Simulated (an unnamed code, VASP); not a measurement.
One calculation of BP, two programs

```
B P
1.0
     0.00000    2.26900    2.26900
     2.26900    0.00000    2.26900
     2.26900    2.26900    0.00000
B P
1 1
Direct
  0.00000 0.00000 0.00000
  0.25000 0.25000 0.25000
```

Alike in both runs: task electric field gradients; functional r2SCAN; k mesh 16 × 16 × 16; occupations fermi-dirac, width 0.02 eV; no spin polarisation.

```csv
,VASP,unnamed code
version,VASP 6.6.1,unnamed code
potentials or method,"VASP PAW PBE potentials, release 64 (B, P)","plane-wave PAW, scalar-relativistic"
plane-wave cutoff (eV),460,500
valence electrons in the cell,8,8
```

VASP gave:

| Quantity | Value |
| --- | --- |
| gap on the k mesh at the Fermi level (eV) | 1.46 |

Estimate the unnamed code's values.

gap on the k mesh at the Fermi level (eV): 1.43.

VASP's potentials were made for PBE, not for r2SCAN.

Run times:

|  | VASP | unnamed code |
| --- | --- | --- |
| wall time | not given | 29 s |
| run on | 1 core | 1 thread |
| processor | Intel Xeon 6975P-C (Granite Rapids) | Intel Xeon at 2.5 GHz (Skylake/Cascade Lake) |
| launch command | `mpirun -np 1 vasp_std > vasp.out` | `dft run input.yaml --threads 1 --pin off --max-ram 3072MiB --backend cpu --events-out ev --progress --plain --runs-dir out` |

Each time is that of a single run on a host shared with other jobs, which can slow it. A time includes anything else that the run computed. The unnamed code was a development build. These times show the scale of the cost.
